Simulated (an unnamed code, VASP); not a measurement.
Two plane-wave programs on Zn2N

```xyz
3
Lattice="0.0000 2.5792 2.5792 2.5792 0.0000 2.5792 2.5792 2.5792 0.0000" Properties=species:S:1:pos:R:3 pbc="T T T"
Zn    1.2896    1.2896    1.2896
Zn    3.8688    3.8688    3.8688
N     0.0000    0.0000    0.0000
```

Change from the starting cell: species swapped into the GdH2 type (Fm-3m, No. 225).

Alike in both runs: task relaxation of cell and atoms; functional PBE; k mesh 6 × 6 × 6; occupations gaussian, width 0.1 eV; no spin polarisation.

|  | VASP | unnamed code |
| --- | --- | --- |
| version | VASP 6.6.1 | unnamed code |
| potentials or method | VASP PAW PBE potentials, release 64 (Zn, N), cutoff 600 eV | scalar-relativistic, plane waves, PAW |
| valence electrons in the cell | 29 | 29 |

```csv
,VASP,unnamed code,unnamed code less VASP
"gap on the k mesh at the Fermi level, each at its own relaxed structure (eV)",none,none,-
relaxed volume (Å³/atom),12.76,12.68,-0.073
relaxed length of the cell vector where the two differ most (Å),3.783,3.775,-0.0072
```

A gap of «none» marks a metal or a gap that the smearing closes.

Cost of the runs:

- unnamed code: 4.7 s of wall time on 1 thread of an Arm Neoverse V1, started by `dft run input.yaml --threads 1 --pin off --max-ram 2048MiB --backend cpu --events-out ev --progress --plain --runs-dir out`.

Each time is that of a single run on a shared host, so it is rough. The unnamed code's time covers its whole relaxation, of 5 steps. The unnamed code was a development build. These times show the scale of the cost.
